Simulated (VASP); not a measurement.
# Zr (I4/mmm) in VASP: a series of runs, part 2 of 2

VASP 6.6.1. The steps go on from the part before.

## (5) Single point, PBEsol (strain +0.000 along x and y, -0.040 along z)

File INCAR:

```
SYSTEM = Zr
PREC = Accurate ; ENCUT = 520
EDIFF = 1E-6 ; ISMEAR = 0
SIGMA = 0.15 ; LREAL = .FALSE.
LASPH = .TRUE. ; NELM = 60
ALGO = Normal ; ISIF = 2
LWAVE = .FALSE. ; LCHARG = .TRUE.
GGA = PS ; LELF = .TRUE.
LVHAR = .TRUE. ; NBANDS = 12
```

File KPOINTS:

```
Automatic mesh
0
G
  18 18 18
  0 0 0
```

File POSCAR:

```
Zr
1.0
    0.0000000000      2.2550000000      2.1648000000
    2.2550000000      0.0000000000      2.1648000000
    2.2550000000      2.2550000000      0.0000000000
Zr
1
Direct
    0.0000000000      0.0000000000      0.0000000000
```

Potentials or basis: VASP PAW PBE potentials, release 64 (Zr_sv).

Started as:

```sh
$ cat potpaw_PBE.64/Zr_sv/POTCAR > POTCAR
$ mpirun -np 1 vasp_std > vasp.out
```

OUTCAR:

```text
SYSTEM = Zr
   PREC = Accurate
   ENCUT = 520
   EDIFF = 1E-6
   ISMEAR = 0
   LREAL = .FALSE.
   LASPH = .TRUE.
   NELM = 60
   ISIF = 2
   GGA = PS

 ion  position               nearest neighbor table
   1  0.000  0.000  0.000-

  LATTYP: Found a body centered tetragonal cell.
 ALAT       =     3.1890515832
 C/A-ratio  =     1.3576450199

  Lattice vectors:

 A1 = (   0.0000000000,  -2.2550000000,  -2.1648000000)
 A2 = (   0.0000000000,   2.2550000000,  -2.1648000000)
 A3 = (   2.2550000000,   0.0000000000,   2.1648000000)

Analysis of symmetry for initial positions (statically):
=====================================================================
 Subroutine PRICEL returns:
 Original cell was already a primitive cell.

 Routine SETGRP: Setting up the symmetry group for a
 body centered tetragonal supercell.

 Subroutine GETGRP returns: Found 16 space group operations
 (whereof 16 operations were pure point group operations)
 out of a pool of 16 trial point group operations.

The static configuration has the point symmetry D_4h.

Analysis of symmetry for dynamics (positions and initial velocities):
=====================================================================
 Subroutine PRICEL returns:
[... 160 lines left out ...]
 Fermi energy:         9.3845836298

 k-point     1 :       0.0000    0.0000    0.0000
  band No.  band energies     occupation
      1     -39.1124      2.00000
      2     -16.5648      2.00000
      3     -16.5648      2.00000
      4     -16.5567      2.00000
      5       3.7337      2.00000
      6      10.2476      0.00000
      7      10.2476      0.00000
      8      10.6792      0.00000
      9      12.6570      0.00000
     10      13.2628      0.00000
     11      20.0399      0.00000
     12      24.0080      0.00000
[... 331 lines left out ...]
 k-point    24 :      -0.2222    0.0556    0.0000
  band No.  band energies     occupation
      1     -39.0265      2.00000
      2     -17.1213      2.00000
      3     -16.6580      2.00000
      4     -16.6382      2.00000
      5       5.4328      2.00000
      6       9.3492      1.26109
      7      10.6178      0.00000
      8      10.8749      0.00000
      9      12.4043      0.00000
     10      13.4411      0.00000
     11      20.9457      0.00000
     12      23.5083      0.00000

 [... further k-points ...]
[... 5 lines left out ...]
  --------------------------------------------------------------------------------------
  -------------------------------------------------------------------------------------
  Total        0.0825980      0.0825980      0.2554751      0.0000000     -0.0000000      0.0000000
  in kB        6.0108994      6.0108994     18.5916676      0.0000000     -0.0000000      0.0000000
  external PRESSURE =      10.2044888 kB  Pullay stress =       0.0000000 kB

 VOLUME and BASIS-vectors are now :
 -----------------------------------------------------------------------------
  energy-cutoff  :      520.00
  volume of cell :       22.02
      direct lattice vectors                 reciprocal lattice vectors
     0.000000000  2.255000000  2.164800000    -0.221729490  0.221729490  0.230968219
     2.255000000  0.000000000  2.164800000     0.221729490 -0.221729490  0.230968219
     2.255000000  2.255000000  0.000000000     0.221729490  0.221729490 -0.230968219

 POSITION                                       TOTAL-FORCE (eV/Angst)
 -----------------------------------------------------------------------------------
      0.00000      0.00000      0.00000         0.000000      0.000000      0.000000
 -----------------------------------------------------------------------------------
    total drift:                               -0.000000      0.000000      0.000000

  FREE ENERGIE OF THE ION-ELECTRON SYSTEM (eV)
  ---------------------------------------------------
  free  energy   TOTEN  =        -9.0544200335 eV

  energy  without entropy=       -9.0391763523  energy(sigma->0) =       -9.04679819
```

OSZICAR:

```text
N       E                     dE             d eps       ncg     rms          rms(c)
DAV:   1     0.862006314745E+02    0.86201E+02   -0.69862E+03 11536   0.101E+03
DAV:   2    -0.641919586422E+01   -0.92620E+02   -0.89888E+02 13208   0.270E+02
DAV:   3    -0.934775897663E+01   -0.29286E+01   -0.28870E+01 17152   0.409E+01
DAV:   4    -0.941451424319E+01   -0.66755E-01   -0.66684E-01 13308   0.589E+00
DAV:   5    -0.941613406869E+01   -0.16198E-02   -0.16198E-02 17008   0.669E-01    0.119E+01
DAV:   6    -0.911120445156E+01    0.30493E+00   -0.39208E-01 12720   0.573E+00    0.485E+00
DAV:   7    -0.905219686769E+01    0.59008E-01   -0.20563E-01 14060   0.396E+00    0.726E-01
DAV:   8    -0.905441861647E+01   -0.22217E-02   -0.12181E-02 13676   0.128E+00    0.799E-02
DAV:   9    -0.905442463721E+01   -0.60207E-05   -0.34036E-04 15300   0.162E-01    0.182E-02
DAV:  10    -0.905442345621E+01    0.11810E-05   -0.11528E-05 13672   0.353E-02    0.548E-03
DAV:  11    -0.905442011997E+01    0.33362E-05   -0.10376E-06  9516   0.108E-02    0.113E-03
DAV:  12    -0.905442003355E+01    0.86423E-07   -0.11948E-07  7104   0.306E-03
   1 F= -.90544200E+01 E0= -.90467982E+01  d E =-.152437E-01
```

It took 43 s on 1 thread of Intel Xeon 6975P-C (Granite Rapids), shared host; peak memory 0.23 GiB.

Results:

- Free energy: -9.0544 eV
- Pressure: 1.0 GPa
- Band gap on the k mesh: zero (bands 6 and 7 overlap by 1.64 eV)

Levels at points of the mesh, in eV from the Fermi level:
```tsv
k point	band 3	band 4	band 5	band 6	band 7	band 8	band 9	band 10
(0.00, 0.00, 0.00)	-25.95	-25.94	-5.65	0.86	0.86	1.29	3.27	3.88
(0.50, 0.00, 0.00)	-26.13	-26.06	-3.09	0.54	1.06	1.34	5.39	5.68
(0.50, 0.50, 0.00)	-26.41	-26.41	-3.20	-2.44	3.77	5.51	6.11	6.11
(0.50, 0.00, 0.50)	-26.37	-26.29	-3.20	-2.33	3.11	5.52	5.87	6.31
```

Caveat: the cell differs from its parent crystal (strain +0.000 along x and y, -0.040 along z); the PAW data sets were made with another functional, which shifts forces and pressure a little.

## (6) Summary

| cell | gap on the mesh (eV) | pressure (GPa) |
| --- | --- | --- |
| a = 2.998, b = 2.998, c = 3.061 Å, angles 59.3, 59.3, 61.4°, 1 atom | none | 16.1 |
| a = 3.131, b = 3.131, c = 2.934 Å, angles 62.1, 62.1, 55.9°, 1 atom | none | 10.5 |
| a = 3.064, b = 3.064, c = 3.189 Å, angles 58.6, 58.6, 62.7°, 1 atom | none | 5.4 |
| a = 3.126, b = 3.126, c = 3.189 Å, angles 59.3, 59.3, 61.3°, 1 atom | none | 1.0 |

Alike in all rows: task single point; level PBEsol; potentials or basis VASP PAW PBE potentials, release 64 (Zr_sv); no spin polarisation; k mesh 18 × 18 × 18; cutoff (eV) 520; smearing gaussian 0.15 eV.

Caveats: the PAW data sets were made with another functional, which shifts forces and pressure a little; the cell stands under pressure (at least some runs).

Absolute energies hang on the potentials; compare differences alone.
